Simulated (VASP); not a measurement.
# Ni (Fm-3m) in VASP: a series of runs

Runs on Ni. Level: PBEsol. Tasks: single point.

All numbers are computed with VASP 6.6.1; they aren't measurements. Logs are shortened: lines on timing, memory, paths and dates and some standing lists are left out, and cuts for length are marked.

### 1 The cell of the first run

It takes space group Fm-3m (No. 225, cubic). Conventional cell: a = 3.536 Å, b = 3.536 Å, c = 3.536 Å, α = 90.00°, β = 90.00°, γ = 90.00°. Within 3.3 Å of Ni (site symmetry m-3m) lie 12 Ni at 2.50 Å.

### 2 Single point, PBEsol, collinear spin, ferromagnetic start

Input file INCAR:

```
PREC = Accurate
ENCUT = 600
EDIFF = 1E-6
ISMEAR = 0
SIGMA = 0.1
LREAL = False
LASPH = True
NELM = 200
ALGO = Normal
ISIF = 2
LWAVE = False
LCHARG = True
ISPIN = 2
MAGMOM = 2
LORBIT = 11
LMAXMIX = 4
GGA = PS
LELF = True
LVHAR = True
NBANDS = 15
GGA_COMPAT = False
```

Input file KPOINTS:

```
Automatic mesh
0
Gamma
  13 13 13
```

Input file POSCAR:

```
Ni
1.0
    0.0000000000      1.7677936643      1.7677936643
    1.7677936643      0.0000000000      1.7677936643
    1.7677936643      1.7677936643      0.0000000000
Ni
1
Direct
    0.0000000000      0.0000000000      0.0000000000
```

Potentials or basis: VASP PAW PBE potentials, release 64 (Ni).

The run is started by

```console
cat potpaw_PBE.64/Ni/POTCAR > POTCAR
mpirun -np 1 vasp_std > vasp.out
```

OUTCAR:

```text
PREC = Accurate
   ENCUT = 600
   EDIFF = 1E-6
   ISMEAR = 0
   LREAL = False
   LASPH = True
   NELM = 200
   ISIF = 2
   ISPIN = 2
   LORBIT = 11
   GGA = PS

 ion  position               nearest neighbor table
   1  0.000  0.000  0.000-

  LATTYP: Found a face centered cubic cell.
 ALAT       =     3.5355873286

  Lattice vectors:

 A1 = (   0.0000000000,   1.7677936643,   1.7677936643)
 A2 = (   1.7677936643,   0.0000000000,   1.7677936643)
 A3 = (   1.7677936643,   1.7677936643,   0.0000000000)

Analysis of symmetry for initial positions (statically):
=====================================================================
 Subroutine PRICEL returns:
 Original cell was already a primitive cell.

 Routine SETGRP: Setting up the symmetry group for a
 face centered cubic supercell.

 Subroutine GETGRP returns: Found 48 space group operations
 (whereof 48 operations were pure point group operations)
 out of a pool of 48 trial point group operations.

The static configuration has the point symmetry O_h .

Analysis of symmetry for dynamics (positions and initial velocities):
=====================================================================
 Subroutine PRICEL returns:
 Original cell was already a primitive cell.

 Routine SETGRP: Setting up the symmetry group for a
 face centered cubic supercell.

 Subroutine GETGRP returns: Found 48 space group operations
 (whereof 48 operations were pure point group operations)
 out of a pool of 48 trial point group operations.

The dynamic configuration has the point symmetry O_h .

Analysis of structural, dynamic, and magnetic symmetry:
=====================================================================
 Subroutine PRICEL returns:
 Original cell was already a primitive cell.

 Routine SETGRP: Setting up the symmetry group for a
 face centered cubic supercell.

 Subroutine GETGRP returns: Found 48 space group operations
 (whereof 48 operations were pure point group operations)
 out of a pool of 48 trial point group operations.

The overall configuration has the point symmetry O_h .

 Subroutine INISYM returns: Found 48 space group operations
 (whereof 48 operations are pure point group operations),
 and found     1 'primitive' translations

----------------------------------------------------------------------------------------

                                     Primitive cell

  volume of cell :      11.0490

  direct lattice vectors                    reciprocal lattice vectors
     0.000000000  1.767793664  1.767793664    -0.282838439  0.282838439  0.282838439
     1.767793664  0.000000000  1.767793664     0.282838439 -0.282838439  0.282838439
     1.767793664  1.767793664  0.000000000     0.282838439  0.282838439 -0.282838439

  length of vectors
     2.500037776  2.500037776  2.500037776     0.489890546  0.489890546  0.489890546

  position of ions in fractional coordinates (direct lattice)
     0.000000000  0.000000000  0.000000000

  ion indices of the primitive-cell ions
   primitive index   ion index
                 1           1

----------------------------------------------------------------------------------------

 KPOINTS: Automatic mesh

Automatic generation of k-mesh.
 Grid dimensions read from file:
 generate k-points for:   13   13   13

 Generating k-lattice:

  Cartesian coordinates                     Fractional coordinates (reciprocal lattice)
    -0.021756803  0.021756803  0.021756803     0.076923077  0.000000000  0.000000000
     0.021756803 -0.021756803  0.021756803     0.000000000  0.076923077  0.000000000
     0.021756803  0.021756803 -0.021756803     0.000000000  0.000000000  0.076923077

  Length of vectors
     0.037683888  0.037683888  0.037683888

  Shift w.r.t. Gamma in fractional coordinates (k-lattice)
     0.000000000  0.000000000  0.000000000

 Subroutine IBZKPT returns following result:
 ===========================================

 Found     84 irreducible k-points:

 Following reciprocal coordinates:
            Coordinates               Weight
  0.000000  0.000000  0.000000      1.000000
  0.076923  0.000000  0.000000      8.000000
  0.153846  0.000000  0.000000      8.000000
  0.230769  0.000000  0.000000      8.000000
  0.307692  0.000000  0.000000      8.000000
  0.384615  0.000000  0.000000      8.000000
[... 16 lines left out ...]
  0.384615  0.153846  0.000000     24.000000
  0.461538  0.153846  0.000000     24.000000
 [... further k-points ...]
   k-points           NKPTS =     84   k-points in BZ     NKDIM =     84   number of bands    NBANDS=     15
   number of dos      NEDOS =    301   number of ions     NIONS =      1
   total plane-waves  NPLWV =   8000
   dimension x,y,z NGX =    20 NGY =   20 NGZ =   20
   dimension x,y,z NGXF=    40 NGYF=   40 NGZF=   40
   ions per type =               1
   NGX,Y,Z   is equivalent  to a cutoff of  13.30, 13.30, 13.30 a.u.
   NGXF,Y,Z  is equivalent  to a cutoff of  26.60, 26.60, 26.60 a.u.
 SYSTEM =  unknown system
   PREC   = accura    normal or accurate (medium, high low for compatibility)
   ISTART =      0    job   : 0-new  1-cont  2-samecut
   ICHARG =      2    charge: 1-file 2-atom 10-const
   ISPIN  =      2    spin polarized calculation?
   LNONCOLLINEAR =      F non collinear calculations
   LSORBIT =      F    spin-orbit coupling
   LASPH  =      T    aspherical Exc in radial PAW
   ENCUT  =  600.0 eV  44.10 Ry    6.64 a.u.   4.99  4.99  4.99*2*pi/ulx,y,z
   NELM   =    200;   NELMIN=  2; NELMDL= -5     # of ELM steps
   EDIFF  = 0.1E-05   stopping-criterion for ELM
   LREAL  =      F    real-space projection
   EDIFFG = 0.1E-04   stopping-criterion for IOM
   NSW    =      0    number of steps for IOM
   IBRION =     -1    ionic relax: 0-MD 1-quasi-New 2-CG
   NFREE  =      0    steps in history (QN), initial steepest desc. (CG)
   ISIF   =      2    stress and relaxation
   ISYM   =      2    0-nonsym 1-usesym 2-fastsym
   POTIM  = 0.5000    time-step for ionic-motion
   TEBEG  =    0.0;   TEEND  =   0.0 temperature during run
   PSTRESS=    0.0 pullay stress
   NELECT =      10.0000    total number of electrons
   NUPDOWN=      -1.0000    fix difference up-down
   EMIN   =  10.00;   EMAX   =-10.00  energy-range for DOS
   EFERMI =   0.00;   METHOD = LEGACY
   ISMEAR =     0;   SIGMA  =   0.10  broadening in eV -4-tet -1-fermi 0-gaus
   EFERMI_NEDOS =   21; number of points for ismear=-14 and -15
   IALGO  =     38    algorithm
   IMIX   =      4    mixing-type and parameters
     AMIX     =   0.40;   BMIX     =  1.00
     AMIX_MAG =   1.60;   BMIX_MAG =  1.00
  volume/ion in A,a.u.               =      11.05        74.56
  Fermi-wavevector in a.u.,A,eV,Ry     =   1.583555  2.992486 34.118618  2.507648
  Thomas-Fermi vector in A             =   2.683308
   LORBIT       =     11    0 simple, 1 ext, 2 COOP (PROOUT), +10 PAW based schemes
   GGA     = PS    functional components
   LHFCALC =     F    Hartree Fock is set to
   AEXX    =    0.0000 exact exchange contribution
   IVDW    =     0    specifies the selected vdW correction
   LEPSILON=     F    determine dielectric tensor
   LRPA    =     F    only Hartree local field effects (RPA)
 spin polarized calculation
 Gauss-broadening in eV      SIGMA  =   0.10
  energy-cutoff  :      600.00
  volume of cell :       11.05
 maximum number of plane-waves:       380
   NGX =  9   NGY =  9   NGZ =  9

 number of electron      10.0000010 magnetization       0.6277970

 Free energy of the ion-electron system (eV)
  ---------------------------------------------------
  ext. energy  EPLUGINS =         0.00000000
  ---------------------------------------------------
  free energy    TOTEN  =        -6.11487179 eV

  energy without entropy =       -6.10627090  energy(sigma->0) =       -6.11057134

 E-fermi :   8.9763     XC(G=0): -13.3434

 val. band max:        8.9758877683   @ k =   0.3846   0.0769   0.0000
 cond. band min:       8.9846995980   @ k =  -0.3846   0.3077   0.0000
 fundamental gap:      0.0088118297
 Fermi energy:         8.9763213720

 spin component 1

 k-point     1 :       0.0000    0.0000    0.0000
  band No.  band energies     occupation
      1       0.0194      1.00000
      2       6.5835      1.00000
      3       6.5835      1.00000
      4       6.5835      1.00000
      5       7.7319      1.00000
      6       7.7319      1.00000
      7      32.5347      0.00000
      8      36.2558      0.00000
      9      36.2558      0.00000
     10      36.2558      0.00000
     11      39.1222      0.00000
     12      39.1222      0.00000
     13      39.1222      0.00000
     14      42.1898      0.00000
     15      48.2678      0.00000
[... 397 lines left out ...]
 k-point    24 :       0.4615    0.1538    0.0000
  band No.  band energies     occupation
      1       4.5366      1.00000
      2       6.1973      1.00000
      3       6.6007      1.00000
      4       6.9824      1.00000
      5       8.4026      1.00000
      6       9.7690      0.00000
      7      16.7145      0.00000
      8      27.5621      0.00000
      9      29.1576      0.00000
     10      31.3118      0.00000
     11      41.2290      0.00000
     12      41.4262      0.00000
     13      44.3316      0.00000
     14      47.5806      0.00000
     15      54.9238      0.00000

 [... further k-points ...]

 spin component 2

 k-point     1 :       0.0000    0.0000    0.0000
  band No.  band energies     occupation
      1       0.0079      1.00000
      2       7.3093      1.00000
      3       7.3093      1.00000
      4       7.3093      1.00000
      5       8.3403      1.00000
      6       8.3403      1.00000
      7      32.4233      0.00000
      8      36.2584      0.00000
      9      36.2584      0.00000
     10      36.2584      0.00000
     11      39.2409      0.00000
     12      39.2409      0.00000
     13      39.2409      0.00000
     14      42.0954      0.00000
     15      48.4525      0.00000
[... 397 lines left out ...]
 k-point    24 :       0.4615    0.1538    0.0000
  band No.  band energies     occupation
      1       4.8954      1.00000
      2       6.6356      1.00000
      3       7.1922      1.00000
      4       7.6219      1.00000
      5       9.1440      0.00886
      6      10.2368      0.00000
      7      16.9808      0.00000
      8      27.6186      0.00000
      9      29.2450      0.00000
     10      31.3771      0.00000
     11      41.2286      0.00000
     12      41.4724      0.00000
     13      44.3975      0.00000
     14      47.7620      0.00000
     15      56.3209      0.00000

 [... further k-points ...]

------------------------ aborting loop because EDIFF is reached ----------------------------------------

  FORCE on cell =-STRESS in cart. coord.  units (eV):
  Direction    XX          YY          ZZ          XY          YZ          ZX
  --------------------------------------------------------------------------------------
  -------------------------------------------------------------------------------------
  Total       -0.8562331     -0.8562331     -0.8562331      0.0000000      0.0000000      0.0000000
  in kB     -124.1589129   -124.1589129   -124.1589129      0.0000000      0.0000000      0.0000000
  external PRESSURE =    -124.1589129 kB  Pullay stress =       0.0000000 kB

 VOLUME and BASIS-vectors are now :
 -----------------------------------------------------------------------------
  energy-cutoff  :      600.00
  volume of cell :       11.05
      direct lattice vectors                 reciprocal lattice vectors
     0.000000000  1.767793664  1.767793664    -0.282838439  0.282838439  0.282838439
     1.767793664  0.000000000  1.767793664     0.282838439 -0.282838439  0.282838439
     1.767793664  1.767793664  0.000000000     0.282838439  0.282838439 -0.282838439

 POSITION                                       TOTAL-FORCE (eV/Angst)
 -----------------------------------------------------------------------------------
      0.00000      0.00000      0.00000         0.000000     -0.000000      0.000000
 -----------------------------------------------------------------------------------
    total drift:                                0.000000     -0.000000      0.000000

  FREE ENERGIE OF THE ION-ELECTRON SYSTEM (eV)
  ---------------------------------------------------
  free  energy   TOTEN  =        -6.1148717911 eV

  energy  without entropy=       -6.1062708980  energy(sigma->0) =       -6.11057134

 total charge

# of ion       s       p       d       tot
------------------------------------------
    1        0.493   0.489   8.304   9.286

 magnetization (x)

# of ion       s       p       d       tot
------------------------------------------
    1       -0.006  -0.023   0.667   0.638
```

Wall time 20 s (1 thread of Intel Xeon 8481C, shared host); peak memory 0.15 GiB.

Results:

* Free energy: -6.1149 eV
* Pressure: -12.4 GPa
* Net moment: 0.63 μB per cell
* Site moments: Ni +0.64 μB
* Valence electrons inside the program's atomic spheres: Ni 9.29

Caveat: the cell stands under tension; the PAW data sets were made with another functional, which shifts forces and pressure a little.

[end of part 1 of 2]
